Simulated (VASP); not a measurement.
Nb: single point with r2SCAN

Crystal: Nb.

```
CELL_PARAMETERS angstrom
0.00000 2.10653 2.10653
2.10653 0.00000 2.10653
2.10653 2.10653 0.00000
ATOMIC_POSITIONS crystal
Nb 0.00000 0.00000 0.00000
```

This isn't the form of Nb at room conditions, which is bcc.

* Program: VASP 6.6.1
* Task: single point
* Functional: r2SCAN
* Potentials or basis: VASP PAW PBE potentials, release 64 (Nb_sv)
* Cutoff: 550 eV
* k mesh: 18 × 18 × 18
* Occupations: gaussian, width 0.1 eV
* Spin: no spin polarisation

```yaml
Pressure: -0.1 GPa
Band_gap_on_the_k_mesh: zero (an odd number of electrons rules out a gap without spin polarisation)
```

Levels at points of the mesh, in eV from the Fermi level:
| k point | band 3 | band 4 | band 5 | band 6 | band 7 | band 8 | band 9 | band 10 |
| --- | --- | --- | --- | --- | --- | --- | --- | --- |
| (0.00, 0.00, 0.00) | -31.26 | -31.26 | -6.62 | 0.13 | 0.13 | 0.13 | 2.97 | 2.97 |
| (0.50, 0.00, 0.00) | -31.42 | -31.42 | -4.07 | -0.01 | -0.01 | 1.27 | 4.92 | 4.92 |
| (0.50, 0.50, 0.00) | -31.71 | -31.71 | -4.26 | -3.55 | 3.66 | 4.98 | 5.45 | 5.45 |

Wall time 2.2 min on 1 thread of Intel Xeon 8481C (shared host), peak memory 0.18 GiB.

Caveat: the PAW data sets were made with another functional, which shifts forces and pressure a little.
